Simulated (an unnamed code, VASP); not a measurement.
## One calculation of P, two programs

```xyz
4
Lattice="3.3467 0.0000 0.0000 0.0000 4.3763 0.0000 0.0000 0.0000 28.0616" Properties=species:S:1:pos:R:3 pbc="T T T"
P     0.0000    0.3663   10.1223
P     0.0000    4.0100    8.0085
P     1.6734    2.5544    8.0085
P     1.6734    1.8219   10.1223
```

Alike in both runs: functional r2SCAN; dispersion rVV10; k mesh 10 × 8 × 1; occupations gaussian, width 0.02 eV; no spin polarisation.

The unnamed code relaxed the structure, and its values are those at the end. VASP's run is a single point on that final structure, the one shown.

```csv
,VASP,unnamed code
version,VASP 6.6.1,unnamed code
potentials or method,"VASP PAW PBE potentials, release 64 (P)","scalar-relativistic, plane waves, PAW"
plane-wave cutoff (eV),520,500
valence electrons in the cell,20,20
```

```csv
,VASP,unnamed code,unnamed code less VASP
gap on the k mesh at the Fermi level (eV),0.91,0.88,-0.025
least direct gap on the mesh (eV),0.91,0.88,-0.025
rms of the force components (eV/Å),0.053,0.000,-0.0527
```

VASP's potentials were made for PBE, not for r2SCAN. The unnamed code's warnings: slab cell height set, xc potential rough in thin density.

How long it took:

- unnamed code: 32 s of wall time on 8 threads of an Intel Xeon Platinum 8488C (Sapphire Rapids), started by `dft run input.yaml --threads 8 --pin off --max-ram 26624MiB --backend cpu --events-out ev --progress --plain --runs-dir out`.

Each run was timed once on a shared host, so it is rough. The unnamed code's time covers its whole relaxation, of 4 steps. The unnamed code was a development build.
